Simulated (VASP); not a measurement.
VN2:

```
V N
1.0
    -2.15075    2.15075    2.49135
     2.15075   -2.15075    2.49135
     2.15075    2.15075   -2.49135
V N
2 4
Cartesian
  0.0000 0.0000 1.2457
  0.0000 0.0000 3.7370
  2.6459 0.4951 0.0000
  1.6556 0.4951 2.4914
  -0.4951 1.6556 2.4914
  0.4951 1.6556 0.0000
```

Program: VASP 6.6.1. Alike in all runs: task single point; level PBE; potentials or basis VASP PAW PBE potentials, release 64 (V_sv, N); no spin polarisation; cell as given; cutoff (eV) 520. Hardware: 1 thread of Intel(R) Xeon(R) 6975P-C (Granite Rapids) (shared host).

Order these runs on this cell by their wall time, lowest first.
A. k mesh 12 × 12 × 12; smearing gaussian 0.2 eV
B. k mesh 8 × 8 × 8, shifted; smearing gaussian 0.1 eV
C. k mesh 4 × 4 × 4; smearing gaussian 0.1 eV
D. k mesh 1 × 1 × 1; smearing gaussian 0.1 eV

D (4.5 s), C (13 s), B (46 s), A (110 s).

Caveats: some runs use coarse meshes; the run has no spin polarisation (some runs).
